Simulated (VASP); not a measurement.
Input of a VASP 6.6.1 run:

Contents of INCAR:

```
SYSTEM = AlNi2
  PREC = Accurate
  ENCUT = 520
  EDIFF = 1E-6
  ISMEAR = 0
  SIGMA = 0.1
  LREAL = .False.
  LASPH = .True.
  NELM = 60
  ALGO = Normal
  ISIF = 2
  LWAVE = .False.
  LCHARG = .False.
  GGA = PS
  NBANDS = 32
```

Contents of KPOINTS:

```
Automatic mesh
0
Gamma
  1 1 1
  0 0 0
```

File POSCAR:

```
AlNi2
1.0
    3.8833997290      0.0035951518      0.0418942255
   -1.9385863717      3.3884637583     -0.0471705976
    0.0517010489     -0.0373684394      4.8005580549
Al Ni
2 4
Direct
    0.2941537104      0.6632884256      0.2007235568
    0.6449110229      0.3381219655      0.7998074840
    0.3446027989      0.6667203775      0.6613333698
    0.6806524236      0.3508336496      0.3190820269
    0.0036351624      0.0115259456      0.5067817283
   -0.0113019179     -0.0137502413      0.0178130097
```

Potentials or basis: VASP PAW PBE potentials, release 64 (Al, Ni).

Run with:

```sh
$ cat potpaw_PBE.64/Al/POTCAR potpaw_PBE.64/Ni/POTCAR > POTCAR
$ mpirun -np 1 vasp_gam > vasp.out
```

Task: What does it give for the pressure?

Result: 18.9 GPa.

Task: What does it give for the largest force?

Result: 2.659 eV/Å.

Task: What does it give for the band gap on the k mesh?

Result: 0.81 eV.

Forces on the atoms (eV/Å):
```
Al   2.271  0.625 -1.235
Al   1.118 -0.272  0.811
Ni  -1.398  0.401 -0.776
Ni  -1.744 -1.003  1.209
Ni   0.412  1.255  0.745
Ni  -0.659 -1.007 -0.754
```

Caveat: the k points lie up to 1.86 Å⁻¹ apart; the PAW data sets were made with another functional, which shifts forces and pressure a little. Spin polarisation is off, so any magnetic state and its effect on volume and gap are missing.

The PBEsol single point behind this (6 atoms in its input) took 14 s (wall time) on one MPI rank of AMD EPYC 7R43 (Zen 3). The host was shared with other jobs, which can slow a run.
